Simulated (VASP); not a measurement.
Here is a VASP 6.6.1 calculation.

The input INCAR:

```
ALGO = Normal
EDIFF = 1E-6
ENCUT = 520
GGA = PS
GGA_COMPAT = F
ISIF = 2
ISMEAR = -1
ISYM = 0
LASPH = T
LCHARG = F
LREAL = Auto
LWAVE = F
NBANDS = 186
NELM = 120
PREC = Accurate
SIGMA = 0.05
```

Contents of KPOINTS:

```
Automatic mesh
0
Gamma
  1 1 1
  0.25 0.25 0.25
```

File POSCAR:

```
Ca4ZrTi3O12
1.0
    7.6826140000      0.0000000000      0.0000000000
    0.0000000000      7.6826140000      0.0000000000
    0.0000000000      0.0000000000      7.6826140000
Ca Zr Ti O
8 2 6 24
Direct
    0.9917270000      0.0259250000      0.0153240000
    0.9944170000      0.0188220000      0.5283410000
    0.9944840000      0.5188410000      0.0282900000
    0.9917740000      0.5260210000      0.5153140000
    0.5106470000      0.9774340000      0.9848000000
    0.5093350000      0.9822230000      0.4743640000
    0.5092700000      0.4821990000      0.9744140000
    0.5106080000      0.4773180000      0.4848060000
    0.2493000000      0.2491710000      0.2497680000
    0.2493680000      0.7492200000      0.7497360000
    0.2583460000      0.2479610000      0.7514170000
    0.2583820000      0.7479320000      0.2514240000
    0.7501290000      0.2529680000      0.2537440000
    0.7575420000      0.2556610000      0.7504970000
    0.7575480000      0.7557380000      0.2505160000
    0.7500780000      0.7528340000      0.7537970000
    0.1995010000      0.3009150000      0.9903080000
    0.2935600000      0.1927100000      0.5075320000
    0.2935050000      0.6926970000      0.0075060000
    0.1994370000      0.8008960000      0.4902840000
    0.7915620000      0.2846620000      0.9987510000
    0.7043920000      0.2163670000      0.4989610000
    0.7043540000      0.7163500000      0.9989390000
    0.7915310000      0.7846520000      0.4987340000
    0.9889550000      0.1904610000      0.2810820000
    0.9938410000      0.2816860000      0.6947920000
    0.9938150000      0.7816080000      0.1947720000
    0.9889530000      0.6905890000      0.7810870000
    0.5077390000      0.3064260000      0.2170810000
    0.4981150000      0.2177560000      0.8034380000
    0.4981020000      0.7176670000      0.3034260000
    0.5077290000      0.8065440000      0.7170850000
    0.2961960000      0.9901500000      0.1955670000
    0.1974650000      0.0070450000      0.7988530000
    0.1974950000      0.5070050000      0.2988780000
    0.2961670000      0.4901960000      0.6955550000
    0.7031340000      0.9987250000      0.2154960000
    0.7930420000      0.9997600000      0.7844270000
    0.7930720000      0.4996890000      0.2844080000
    0.7031190000      0.4987960000      0.7155000000
```

Potentials or basis: VASP PAW PBE potentials, release 64 (Ca_sv, Zr_sv, Ti_sv, O).

The run is started by

```console
$ cat potpaw_PBE.64/Ca_sv/POTCAR potpaw_PBE.64/Zr_sv/POTCAR potpaw_PBE.64/Ti_sv/POTCAR potpaw_PBE.64/O/POTCAR > POTCAR
$ mpirun -np 1 vasp_std > vasp.out
```

(1) What does it give for the band gap on the k mesh?

(2) Estimate the largest force.

(3) Estimate the pressure.

Results:

(1) 3.03 eV.

(2) 0.059 eV/Å.

(3) 2.8 GPa.

Caveat: the PAW data sets were made with another functional, which shifts forces and pressure a little.

The PBEsol single point behind this (40 atoms in its input) needed 14 min of wall time on one MPI rank of AMD EPYC 7R13 (Zen 3). The host was shared with other jobs.
